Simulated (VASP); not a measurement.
The system is Ga2AsP.

```
CELL_PARAMETERS angstrom
1.98825 1.14792 6.49664
-1.98825 1.14792 6.49664
0.00000 -2.29584 6.49664
ATOMIC_POSITIONS crystal
Ga 0.99746 0.99746 0.99746
Ga 0.50262 0.50262 0.50262
P 0.62506 0.62506 0.62506
As 0.12486 0.12486 0.12486
```

- Program: VASP 6.6.1
- Task: relaxation of cell and atoms
- Functional: PBEsol
- Potentials or basis: VASP PAW PBE potentials, release 64 (Ga_d, P, As)
- Cutoff: 600 eV
- k mesh: 8 × 8 × 8
- Occupations: fermi-dirac, width 0.02 eV
- Spin: no spin polarisation

At the start: pressure -2.8 GPa; volume 22.24 Å³/atom.

Question: Where does the relaxation end?

Answer: Over 9 steps the energy falls by 8.1 meV/atom and the volume is 21.37 Å³/atom (-3.9 %); space group R3m (No. 160, to 0.1 Å) before and after.

Step by step:
```tsv
step	energy change (eV)	largest force (eV/Å)	pressure (GPa)	volume (Å³)
1	0.0000	0.0164	-2.84	88.97
2	-0.0262	0.0383	1.48	83.98
3	-0.0324	0.0216	-0.10	85.45
4	-0.0323	0.0226	0.14	85.36
5	-0.0323	0.0066	-0.14	85.57
6	-0.0324	0.0157	0.08	85.45
7	-0.0324	0.0116	-0.10	85.50
8	-0.0324	0.0135	-0.02	85.48
9	-0.0324	0.0048	0.02	85.47
```

Final structure:
```xyz
4
Lattice="1.9619 1.1327 6.4103 -1.9619 1.1327 6.4103 0.0000 -2.2654 6.4103" Properties=species:S:1:pos:R:3 pbc="T T T"
Ga    0.0000    0.0000   19.1819
Ga    0.0000    0.0000    9.6659
P     0.0000    0.0000   12.0211
As    0.0000    0.0000    2.4005
```

Caveat: the PAW data sets were made with another functional, which shifts forces and pressure a little.

Cost: the PBEsol cell relaxation behind this (4 atoms in its input) took 15 min on one MPI rank of Intel Xeon 6975P-C (Granite Rapids). The command was `mpirun -np 1 vasp_std > vasp.out`. The host was shared, so the time is rough.
